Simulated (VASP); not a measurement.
# Ge6Cl in VASP: further runs, part 3 of 3

VASP 6.6.1. The steps go on from the part before.

## 4. Single point, PBE

Contents of INCAR:

```
  PREC = Accurate
  ENCUT = 520
  EDIFF = 1E-6
  ISMEAR = 0
  SIGMA = 0.1
  LREAL = False
  LASPH = True
  NELM = 100
  ALGO = Normal
  ISIF = 2
  LWAVE = False
  LCHARG = False
  LDIPOL = True
  IDIPOL = 3
  DIPOL = 0.5 0.5 0.333
  GGA = PE
  NBANDS = 54
```

Contents of KPOINTS:

```
regular mesh
0
Gamma
  7 5 1
```

Contents of POSCAR:

```
Ge6Cl
1.0
    4.0740542216      0.0000000000      0.0000000000
    0.0000000000      5.7615827340      0.0000000000
    0.0000000000      0.0000000000     19.5242196567
Ge Cl
6 1
Direct
    0.5000000000      0.0000000000      0.2048737450
    0.0000000000      0.2500000000      0.2048737450
    0.0000000000      0.5005156580      0.3087424243
    0.5000000000      0.7494843420      0.3087424243
    0.5000000000      0.0069199668      0.4109879830
    0.0000000000      0.2430800332      0.4109879830
    0.5000000000      0.6735866335      0.4798461974
```

Potentials or basis: VASP PAW PBE potentials, release 64 (Ge_d, Cl).

Started as:

```bash
> cat potpaw_PBE.64/Ge_d/POTCAR potpaw_PBE.64/Cl/POTCAR > POTCAR
> mpirun -np 1 vasp_std > vasp.out
```

OUTCAR:

```text
PREC = Accurate
   ENCUT = 520
   EDIFF = 1E-6
   ISMEAR = 0
   LREAL = False
   LASPH = True
   NELM = 100
   ISIF = 2
   GGA = PE

 ion  position               nearest neighbor table
   1  0.500  0.000  0.205-   4 2.49   2 2.49   2 2.49
   2  0.000  0.250  0.205-   3 2.49   1 2.49   1 2.49
   3  0.000  0.501  0.309-   6 2.49   2 2.49   4 2.49   4 2.49
   4  0.500  0.749  0.309-   5 2.49   1 2.49   3 2.49   3 2.49
   5  0.500  0.007  0.411-   7 2.34   6 2.45   6 2.45   4 2.49
   6  0.000  0.243  0.411-   5 2.45   5 2.45   3 2.49
   7  0.500  0.674  0.480-   5 2.34

  LATTYP: Found a simple orthorhombic cell.
 ALAT       =     4.0740542216
 B/A-ratio  =     1.4142135624
 C/A-ratio  =     4.7923318136

  Lattice vectors:

 A1 = (   4.0740542216,   0.0000000000,   0.0000000000)
 A2 = (   0.0000000000,   5.7615827340,   0.0000000000)
 A3 = (   0.0000000000,   0.0000000000,  19.5242196567)

Analysis of symmetry for initial positions (statically):
=====================================================================
 Subroutine PRICEL returns:
 Original cell was already a primitive cell.

 Routine SETGRP: Setting up the symmetry group for a
 simple orthorhombic supercell.

 Subroutine GETGRP returns: Found  2 space group operations
 (whereof  2 operations were pure point group operations)
 out of a pool of  8 trial point group operations.

The static configuration has the point symmetry C_1h.

Analysis of symmetry for dynamics (positions and initial velocities):
=====================================================================
 Subroutine PRICEL returns:
 Original cell was already a primitive cell.

 Routine SETGRP: Setting up the symmetry group for a
 simple orthorhombic supercell.

 Subroutine GETGRP returns: Found  2 space group operations
[... 125 lines left out ...]
   GGA     = PE    functional components
   LHFCALC =     F    Hartree Fock is set to
   AEXX    =    0.0000 exact exchange contribution
   IVDW    =     0    specifies the selected vdW correction
   LEPSILON=     F    determine dielectric tensor
   LRPA    =     F    only Hartree local field effects (RPA)
 non-spin polarized calculation
 Gauss-broadening in eV      SIGMA  =   0.10
  energy-cutoff  :      520.00
  volume of cell :      458.29
 maximum number of plane-waves:     12387
   NGX = 15   NGY = 21   NGZ = 73

 number of electron      90.9999935 magnetization

 dipolmoment           0.000000      0.000000      0.088682 electrons x Angstroem

 Free energy of the ion-electron system (eV)
  ---------------------------------------------------
  ext. energy  EPLUGINS =         0.00000000
  ---------------------------------------------------
  free energy    TOTEN  =       -27.50011603 eV

  energy without entropy =      -27.47106393  energy(sigma->0) =      -27.48558998

 E-fermi :  -1.7403     XC(G=0):  -4.1890

 val. band max:       -1.7409325625   @ k =   0.4286   0.4000   0.0000
 cond. band min:      -1.7035478755   @ k =   0.0000   0.4000   0.0000
 fundamental gap:      0.0373846871
 Fermi energy:        -1.7403024963

 k-point     1 :       0.0000    0.0000    0.0000
  band No.  band energies     occupation
      1     -26.6653      2.00000
      2     -26.6411      2.00000
      3     -26.6371      2.00000
      4     -26.5787      2.00000
      5     -26.5691      2.00000
      6     -26.3475      2.00000
[... 673 lines left out ...]
     53       3.0827      0.00000
     54       3.5431      0.00000

------------------------ aborting loop because EDIFF is reached ----------------------------------------

 vacuum level on the upper side and lower side of the slab       (xc-potential included)         0.245        -0.338

  FORCE on cell =-STRESS in cart. coord.  units (eV):
  Direction    XX          YY          ZZ          XY          YZ          ZX
  --------------------------------------------------------------------------------------
  -------------------------------------------------------------------------------------
  Total        1.5825262     -1.3066797      1.1980757      0.0000000      2.0529228      0.0000000
  in kB        5.5324716     -4.5681193      4.1884425      0.0000000      7.1769662      0.0000000
  external PRESSURE =       1.7175983 kB  Pullay stress =       0.0000000 kB

 VOLUME and BASIS-vectors are now :
 -----------------------------------------------------------------------------
  energy-cutoff  :      520.00
  volume of cell :      458.29
      direct lattice vectors                 reciprocal lattice vectors
     4.074054222  0.000000000  0.000000000     0.245455742  0.000000000  0.000000000
     0.000000000  5.761582734  0.000000000     0.000000000  0.173563419  0.000000000
     0.000000000  0.000000000 19.524219657     0.000000000  0.000000000  0.051218436

 POSITION                                       TOTAL-FORCE (eV/Angst)
 -----------------------------------------------------------------------------------
      2.03703      0.00000      4.00000         0.000000      0.165183     -0.230581
      0.00000      1.44040      4.00000         0.000000     -0.402532      0.080956
      0.00000      2.88376      6.02795         0.000000     -0.200304      0.187645
      2.03703      4.31822      6.02795         0.000000      0.141764     -0.511031
      2.03703      0.03987      8.02422         0.000000     -0.873876      0.290925
      0.00000      1.40053      8.02422         0.000000      0.440177      0.184836
      2.03703      3.88093      9.36862         0.000000      0.729587     -0.002750
 -----------------------------------------------------------------------------------
    total drift:                                0.000000      0.000148     -0.000935

  FREE ENERGIE OF THE ION-ELECTRON SYSTEM (eV)
  ---------------------------------------------------
  free  energy   TOTEN  =       -27.5001160339 eV

  energy  without entropy=      -27.4710639276  energy(sigma->0) =      -27.48558998

 vacuum level on the upper side and lower side of the slab         3.575         2.927
```

stdout:

```text
POSCAR found type information on POSCAR GeCl
 POSCAR found :  2 types and       7 ions
 scaLAPACK will be used
 LDA part: xc-table for (Slater+PW92), standard interpolation
 POSCAR, INCAR and KPOINTS ok, starting setup
 FFT: planning ... GRIDC
 FFT: planning ... GRID_SOFT
 FFT: planning ... GRID
 WAVECAR not read
 entering main loop
```

Run time: 15 min. Hardware: 1 thread of AMD EPYC 7R43 (Zen 3), shared host; peak memory 0.56 GiB.

Results:

```yaml
Free_energy: -27.5001 eV
Largest_force: 0.921 eV/Å
Band_gap_on_the_k_mesh: zero (an odd number of electrons rules out a gap without spin polarisation)
```

Forces on the atoms (eV/Å):
```
Ge   0.000  0.165 -0.231
Ge   0.000 -0.403  0.081
Ge   0.000 -0.200  0.188
Ge   0.000  0.142 -0.511
Ge   0.000 -0.874  0.291
Ge   0.000  0.440  0.185
Cl   0.000  0.730 -0.003
```

Levels at points of the mesh, in eV from the Fermi level:
```
           k point  band 42  band 43  band 44  band 45  band 46  band 47  band 48  band 49  band 50  band 51
(0.00, 0.00, 0.00)    -1.96    -1.28    -1.01    -0.27    -0.10     1.20     1.30     1.73     2.35     3.10
```

Caveat: an odd number of electrons without spin polarisation forces a metal; a magnetic or distorted state may lie lower.

## 5. Single point, PBE

Contents of INCAR:

```
SYSTEM = Ge6Cl
ALGO = Normal
DIPOL = 0.5 0.5 0.340
EDIFF = 1E-6
ENCUT = 520
GGA = PE
IDIPOL = 3
ISIF = 2
ISMEAR = 0
LASPH = .True.
LCHARG = .False.
LDIPOL = .True.
LREAL = .False.
LWAVE = .False.
NBANDS = 54
NELM = 60
PREC = Accurate
SIGMA = 0.1
```

Contents of KPOINTS:

```
k-points
0
Gamma
  7 5 1
  0 0 0
```

Edit POSCAR of step 4 so:

```diff
@@ -14,2 +14,2 @@
     0.0000000000      0.2430800332      0.4109879830
-    0.5000000000      0.6735866335      0.4798461974
+    0.5000000000      0.1735866335      0.5276608696
```

Started as:

```bash
> cat potpaw_PBE.64/Ge_d/POTCAR potpaw_PBE.64/Cl/POTCAR > POTCAR
> mpirun -np 1 vasp_std > vasp.out
```

Run time: 13 min. Hardware: 1 thread of AMD EPYC 7R43 (Zen 3), shared host; peak memory 0.57 GiB.

Results (log left out):

```yaml
Free_energy: -26.7701 eV
Largest_force: 0.945 eV/Å
Band_gap_on_the_k_mesh: zero (an odd number of electrons rules out a gap without spin polarisation)
```

Forces on the atoms (eV/Å):
```
Ge   0.000 -0.052  0.028
Ge   0.000 -0.026  0.295
Ge   0.000 -0.008 -0.178
Ge   0.000 -0.211 -0.293
Ge   0.000  0.778  0.536
Ge   0.000 -0.119 -0.396
Cl   0.000 -0.362  0.006
```

Levels at points of the mesh, in eV from the Fermi level:
```
           k point  band 43  band 44  band 45  band 46  band 47  band 48
(0.00, 0.00, 0.00)    -1.47    -0.80     0.01     0.02     0.45     1.52
```

Caveat: an odd number of electrons without spin polarisation forces a metal; a magnetic or distorted state may lie lower.

## 6. Overview

| cell | gap on the mesh (eV) | largest force (eV/Å) |
| --- | --- | --- |
| as given, atomic positions A | none | 0.91 |
| as given, atomic positions B | none | 0.38 |
| as given, atomic positions C | none | 0.92 |
| as given, atomic positions D | none | 0.95 |

Alike in all rows: task single point; level PBE; potentials or basis VASP PAW PBE potentials, release 64 (Ge_d, Cl); no spin polarisation; k mesh 7 × 5 × 1; cutoff (eV) 520; smearing gaussian 0.1 eV.

Caveats: an odd number of electrons without spin polarisation forces a metal; a magnetic or distorted state may lie lower.

Absolute energies hang on the potentials; compare differences alone.

The gap in the log of VASP goes by the Fermi energy; the results here count the filled bands.